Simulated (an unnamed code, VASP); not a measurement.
Two plane-wave programs on Ti12Si

Contents of INCAR:

```
PREC = Accurate
ENCUT = 520
EDIFF = 1E-6
ISMEAR = 0
SIGMA = 0.1
LREAL = False
LASPH = True
NELM = 60
ALGO = Normal
ISIF = 2
LWAVE = False
LCHARG = True
LDIPOL = True
IDIPOL = 3
DIPOL = 0.5 0.5 0.307
GGA = PE
IVDW = 12
LELF = True
LVHAR = True
LVACPOTAV = True
NBANDS = 86
```

File KPOINTS:

```
regular mesh
0
Gamma
  6 6 1
```

POSCAR

```
Ti12Si
1.0
    5.7099611372      0.0000000000      0.0000000000
   -2.8549805686      4.9449713995      0.0000000000
    0.0000000000      0.0000000000     21.4932633465
Ti Si
12 1
Direct
    0.3333333333      0.1666666667      0.1861048244
    0.3333333333      0.6666666667      0.1861048244
    0.8333333333      0.1666666667      0.1861048244
    0.8333333333      0.6666666667      0.1861048244
    0.1666666667      0.3333333333      0.2907832195
    0.1666666667      0.8333333333      0.2907832195
    0.6666666667      0.3333333333      0.2907832195
    0.6666666667      0.8333333333      0.2907832195
    0.0000000000      0.0000000000      0.3951593208
    0.0000000000      0.5000000000      0.3951593208
    0.5000000000      0.0000000000      0.3951593208
    0.5000000000      0.5000000000      0.3951593208
    0.0000000000      0.0000000000      0.4975169742
```

Input for the unnamed code:

```yaml
crystal:
  lattice:
    - [5.7099611372, 0.0, 0.0]
    - [-2.8549805686, 4.9449713995, 0.0]
    - [0.0, 0.0, 21.4932633465]
  atoms:
    - { symbol: Ti, position: [0.3333333333, 0.1666666667, 0.1861048244] }
    - { symbol: Ti, position: [0.3333333333, 0.6666666667, 0.1861048244] }
    - { symbol: Ti, position: [0.8333333333, 0.1666666667, 0.1861048244] }
    - { symbol: Ti, position: [0.8333333333, 0.6666666667, 0.1861048244] }
    - { symbol: Ti, position: [0.1666666667, 0.3333333333, 0.2907832195] }
    - { symbol: Ti, position: [0.1666666667, 0.8333333333, 0.2907832195] }
    - { symbol: Ti, position: [0.6666666667, 0.3333333333, 0.2907832195] }
    - { symbol: Ti, position: [0.6666666667, 0.8333333333, 0.2907832195] }
    - { symbol: Ti, position: [0.0, 0.0, 0.3951593208] }
    - { symbol: Ti, position: [0.0, 0.5, 0.3951593208] }
    - { symbol: Ti, position: [0.5, 0.0, 0.3951593208] }
    - { symbol: Ti, position: [0.5, 0.5, 0.3951593208] }
    - { symbol: Si, position: [0.0, 0.0, 0.4975169742] }
basis:
  ecutwfc: 420
kpoints:
  mp_grid: { grid: [6, 6, 1] }
hamiltonian:
  xc: pbe
  pseudopotentials: { kind: paw, paw: { folder: soft_1 } }
  dispersion: d3bj
scf:
  occupations: { method: gaussian, width: 0.1 }
output:
  forces: true
  eigenvalues: true
efield:
  axis: 3
  dipole_correction: true
  ramp_width: 0.04
```

Alike in both runs: task single point; functional PBE; dispersion D3(BJ); k mesh 6 × 6 × 1; occupations gaussian, width 0.1 eV; no spin polarisation.

```csv
,VASP,unnamed code
version,VASP 6.6.1,unnamed code
potentials or method,"VASP PAW PBE potentials, release 64 (Ti_sv, Si)","scalar-relativistic, plane waves, PAW"
plane-wave cutoff (eV),520,420
valence electrons in the cell,148,148
```

VASP gave:

| Quantity | Value |
| --- | --- |
| gap on the k mesh at the Fermi level (eV) | none |
| rms of the force components (eV/Å) | 0.651 |
| work function, face that differs most (eV) | 4.67 |

Problem. Estimate the unnamed code's values.

Solution. gap on the k mesh at the Fermi level (eV): none; rms of the force components (eV/Å): 0.651; work function, face that differs most (eV): 4.68.

Atom by atom the forces differ by 0.008 eV/Å (rms over components). A gap of «none» marks a metal or a gap that the smearing closes. The unnamed code's warnings: vacuum below fermi.

Cost of the runs:

|  | unnamed code | VASP |
| --- | --- | --- |
| wall time | 36 s | not given |
| run on | 2 threads | 1 core |
| processor | Arm Neoverse V1 | Intel Xeon 8259CL |
| launch command | `dft run input.yaml --threads 2 --pin off --max-ram 6144MiB --backend cpu --events-out ev --progress --plain --runs-dir out` | `mpirun -np 1 vasp_std > vasp.out` |

Each time is that of a single run on a shared host, so it is rough. A time includes anything else that the run computed. The unnamed code was a development build.
